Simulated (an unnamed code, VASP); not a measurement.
## ZnSe in VASP and in the unnamed code

The input POSCAR:

```
ZnSe
1.0
    4.0052217771      0.0000000000      0.0000000000
    0.0000000000      5.6642389575      0.0000000000
    0.0000000000      0.0000000000     20.0052000000
Zn Se
3 3
Direct
    0.2500000000      0.1250000000      0.3998954827
    0.7500000000      0.6250000000      0.5000000000
    0.2500000000      0.1250000000      0.6001045173
    0.7500000000      0.8750000000      0.3998954827
    0.2500000000      0.3750000000      0.5000000000
    0.7500000000      0.8750000000      0.6001045173
```

INCAR.step1

```
PREC = Accurate
ENCUT = 520
ISMEAR = -1
SIGMA = 0.02
LREAL = F
LASPH = T
NELM = 60
LDIPOL = T
IDIPOL = 3
DIPOL = 0.5 0.5 0.500
NBANDS = 36
GGA = PE
ALGO = Normal
EDIFF = 1E-4
LWAVE = T
LCHARG = F
```

INCAR.step2

```
PREC = Accurate
ENCUT = 520
EDIFF = 1E-7
ISMEAR = -1
SIGMA = 0.02
LREAL = F
LASPH = T
NELM = 60
ALGO = Normal
ISIF = 2
LWAVE = F
LCHARG = F
LDIPOL = T
IDIPOL = 3
DIPOL = 0.5 0.5 0.500
METAGGA = R2SCAN
LMIXTAU = T
NBANDS = 36
ISTART = 1
```

File KPOINTS:

```
Automatic mesh
0
Gamma
  8 6 1
```

Input for the unnamed code:

```yaml
crystal:
  lattice:
    - [4.0052217771, 0.0, 0.0]
    - [0.0, 5.6642389575, 0.0]
    - [0.0, 0.0, 20.0052]
  atoms:
    - { symbol: Zn, position: [0.25, 0.125, 0.3998954827] }
    - { symbol: Se, position: [0.75, 0.875, 0.3998954827] }
    - { symbol: Zn, position: [0.75, 0.625, 0.5] }
    - { symbol: Se, position: [0.25, 0.375, 0.5] }
    - { symbol: Zn, position: [0.25, 0.125, 0.6001045173] }
    - { symbol: Se, position: [0.75, 0.875, 0.6001045173] }
kpoints:
  mp_grid: { grid: [8, 6, 1] }
scf:
  occupations: { method: fermi_dirac, width: 0.02 }
hamiltonian:
  xc: r2scan
  pseudopotentials: { kind: paw }
output:
  forces: true
  stress: true
  eigenvalues: true
  populations: true
efield:
  axis: 3
  amplitude: 0
  dipole_correction: true
```

Alike in both runs: task single point; functional r2SCAN; k mesh 8 × 6 × 1; occupations fermi-dirac, width 0.02 eV; no spin polarisation.

|  | VASP | unnamed code |
| --- | --- | --- |
| version | VASP 6.6.1 | unnamed code |
| potentials or method | VASP PAW PBE potentials, release 64 (Zn, Se) | PAW with the unnamed code's default frozen-core files, scalar-relativistic |
| plane-wave cutoff (eV) | 520 | 500 |
| valence electrons in the cell | 54 | 84 |

The unnamed code gave:

```
gap on the k mesh at the Fermi level (eV) : 1.34
rms of the force components (eV/Å)        : 0.715
```

Estimate VASP's values.

gap on the k mesh at the Fermi level (eV): 1.33; rms of the force components (eV/Å): 0.715.

VASP's potentials were made for PBE, not for r2SCAN. VASP's potentials hold 54 valence electrons a cell and the unnamed code's 84, so a difference there can come from the potentials and not from the codes.

Cost of the runs:

|  | VASP | unnamed code |
| --- | --- | --- |
| wall time | not given | 27 s |
| run on | 1 core | 2 threads |
| processor | AMD EPYC 9R45 (Zen 5) | Intel Xeon 6975P-C (Granite Rapids) |
| launch command | `mpirun -np 1 vasp_std > vasp.out` | `dft run input.yaml --threads 2 --pin off --max-ram 4096MiB --backend cpu --events-out ev --progress --plain --runs-dir out` |

Each run was timed once on a host shared with other jobs, which can slow it. A run may also have computed things that aren't shown. The unnamed code was a development build. These times show the scale of the cost.
